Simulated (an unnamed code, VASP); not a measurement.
**ZnSe in VASP and in the unnamed code**

Contents of POSCAR:

```
ZnSe
1.0
    0.0000000000      2.8525674344      2.8525674344
    2.8525674344      0.0000000000      2.8525674344
    2.8525674344      2.8525674344      0.0000000000
Se Zn
1 1
Direct
    0.7500000000      0.7500000000      0.7500000000
    0.0000000000      0.0000000000      0.0000000000
```

The input INCAR.step1:

```
PREC = Accurate
ENCUT = 520
EDIFF = 1E-5
ISMEAR = -1
SIGMA = 0.05
LREAL = False
LASPH = True
NELM = 60
ALGO = Normal
ISIF = 2
LWAVE = True
LCHARG = False
GGA = PE
NBANDS = 16
```

File INCAR.step2:

```
PREC = Accurate
ENCUT = 520
EDIFF = 1E-6
ISMEAR = -1
SIGMA = 0.05
LREAL = False
LASPH = True
NELM = 60
ALGO = Normal
ISIF = 2
LWAVE = False
LCHARG = False
METAGGA = R2SCAN
LHFCALC = True
AEXX = 0.1
LMIXTAU = True
PRECFOCK = Normal
ISTART = 1
NBANDS = 16
```

Contents of KPOINTS:

```
regular mesh
0
Gamma
  4 4 4
```

File input.yaml:

```yaml
crystal:
  lattice:
    - [0.0, 2.8525674344, 2.8525674344]
    - [2.8525674344, 0.0, 2.8525674344]
    - [2.8525674344, 2.8525674344, 0.0]
  atoms:
    - { symbol: Se, position: [0.75, 0.75, 0.75] }
    - { symbol: Zn, position: [0.0, 0.0, 0.0] }
hamiltonian:
  xc: r2scanh
  pseudopotentials: { kind: paw }
kpoints:
  mp_grid: { grid: [4, 4, 4] }
scf:
  occupations: { method: fermi_dirac, width: 0.05 }
output:
  forces: true
  stress: true
  eigenvalues: true
  write_density: true
  write_potential: true
  elf: true
  volumetric_format: npy
```

Alike in both runs: task single point; functional r2SCANh; k mesh 4 × 4 × 4; occupations fermi-dirac, width 0.05 eV; no spin polarisation.

|  | VASP | unnamed code |
| --- | --- | --- |
| version | VASP 6.6.1 | unnamed code |
| potentials or method | VASP PAW PBE potentials, release 64 (Se, Zn) | unnamed-code PAW |
| plane-wave cutoff (eV) | 520 | 500 |
| valence electrons in the cell | 18 | 28 |

```csv
,VASP,unnamed code,unnamed code less VASP
gap on the k mesh at the Fermi level (eV),2.41,2.40,-0.016
least direct gap on the mesh (eV),2.41,2.40,-0.016
pressure (GPa),-1.1,-1.1,+0.03
```

VASP's potentials were made for PBE, not for r2SCANh. VASP's potentials hold 18 valence electrons a cell and the unnamed code's 28, so a difference there can come from the potentials and not from the codes.

The k mesh is coarse, so the values compare programs but aren't converged.

How long it took:

- unnamed code: 13 s of wall time on 2 threads of an Arm Neoverse V1, started by `dft run input.yaml --threads 2 --pin off --max-ram 5632MiB --backend cpu --events-out ev --progress --plain --runs-dir out`.

Each run was timed once on a host shared with other jobs, which can slow it. A time includes anything else that the run computed. The unnamed code was a development build.
